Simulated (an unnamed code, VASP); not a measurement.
**CuO in VASP and in the unnamed code**

File INCAR:

```
SYSTEM = CuO
ALGO = Normal
EDIFF = 1E-6
EDIFFG = -0.02
ENCUT = 600
IBRION = 2
ISIF = 3
ISMEAR = -1
LASPH = .True.
LCHARG = .False.
LREAL = .False.
LWAVE = .False.
NELM = 100
NSW = 80
PREC = Accurate
SIGMA = 0.1
```

KPOINTS

```
k-points
0
Gamma
  9 9 5
  0 0 0
```

The input POSCAR:

```
CuO
1.0
    2.3418500000     -1.7113000000      0.0000000000
    2.3418500000      1.7113000000      0.0000000000
   -0.8500270000      0.0000000000      5.0578690000
Cu O
2 2
Direct
    0.0000000000      0.5000000000      0.0000000000
    0.5000000000      0.0000000000      0.5000000000
    0.5816000000      0.4184000000      0.2500000000
    0.4184000000      0.5816000000      0.7500000000
```

Input for the unnamed code:

```yaml
crystal:
  lattice:
    - [2.34185, -1.7113, 0.0]
    - [2.34185, 1.7113, 0.0]
    - [-0.850027, 0.0, 5.057869]
  atoms:
    - { symbol: Cu, position: [0.0, 0.5, 0.0] }
    - { symbol: Cu, position: [0.5, 0.0, 0.5] }
    - { symbol: O, position: [0.5816, 0.4184, 0.25] }
    - { symbol: O, position: [0.4184, 0.5816, 0.75] }
basis:
  ecutwfc: 571.4391111657479
kpoints:
  mp_grid:
    grid: [9, 9, 5]
    shift: [0.0, 0.0, 0.0]
hamiltonian:
  xc: lda
  dispersion: none
scf:
  occupations:
    method: fermi_dirac
relax:
  f_tol: 0.02
  cell: {}
```

Alike in both runs: task relaxation of cell and atoms; functional LDA; k mesh 9 × 9 × 5; no spin polarisation.

|  | VASP | unnamed code |
| --- | --- | --- |
| version | VASP 6.6.1 | unnamed code |
| potentials or method | VASP PAW LDA potentials, release 64 (Cu, O), cutoff 600 eV | plane waves, PAW |
| occupations | fermi-dirac, width 0.1 eV | fermi-dirac |
| valence electrons in the cell | 34 | 50 |

|  | VASP | unnamed code | unnamed code less VASP |
| --- | --- | --- | --- |
| relaxed volume (Å³/atom) | 10.30 | 10.27 | -0.027 |
| relaxed length of the cell vector where the two differ most in proportion (Å) | 5.055 | 5.045 | -0.0107 |

LDA's correlation is that of Perdew and Zunger in VASP and of Perdew and Wang (1992) in the unnamed code. VASP's potentials hold 34 valence electrons a cell and the unnamed code's 50, so a difference there can come from the potentials and not from the codes.
